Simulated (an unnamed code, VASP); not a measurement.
**Two plane-wave programs on Be3CdO4**

```
CELL_PARAMETERS angstrom
4.84072 0.00000 0.00000
-2.42036 4.19219 0.00000
0.00000 0.00000 4.31180
ATOMIC_POSITIONS crystal
Be 0.52143 0.47857 0.00000
Be 0.52143 0.04287 0.00000
Be 0.95713 0.47857 0.00000
Cd 0.00000 0.00000 0.00000
O 0.33333 0.66667 0.50000
O 0.86160 0.13840 0.50000
O 0.86160 0.72321 0.50000
O 0.27679 0.13840 0.50000
```

Alike in both runs: task relaxation of cell and atoms; functional PBE; k mesh 3 × 3 × 3; occupations gaussian, width 0.15 eV; no spin polarisation.

```csv
,VASP,unnamed code
version,VASP 6.6.1,unnamed code
potentials or method,"VASP PAW PBE potentials, release 64 (Be, Cd, O), cutoff 600 eV","scalar-relativistic, plane waves, PAW"
valence electrons in the cell,42,50
```

```csv
,VASP,unnamed code,unnamed code less VASP
"gap on the k mesh at the Fermi level, each at its own relaxed structure (eV)",0.80,0.81,+0.013
relaxed volume (Å³/atom),8.55,8.51,-0.039
relaxed cell length with the largest relative difference (Å),2.511,2.504,-0.0071
```

VASP's potentials hold 42 valence electrons a cell and the unnamed code's 50, so a difference there can come from the potentials and not from the codes.

The k mesh is coarse, so the values compare programs but aren't converged. Noted on VASP's run: the volume moved by over 15 %.

Time and hardware:

|  | VASP | unnamed code |
| --- | --- | --- |
| wall time | not given | 17 s |
| run on | 1 core | 1 thread |
| processor | AMD EPYC 9R45 (Zen 5) | Intel Xeon 6975P-C (Granite Rapids) |
| launch command | `mpirun -np 1 vasp_std > vasp.out` | `dft run input.yaml --threads 1 --pin off --max-ram 2560MiB --backend cpu --events-out ev --progress --plain --runs-dir out` |

Each time is that of a single run on a host shared with other jobs, which can slow it. The unnamed code's time covers its whole relaxation, of 16 steps. The unnamed code was a development build. These times show the scale of the cost.
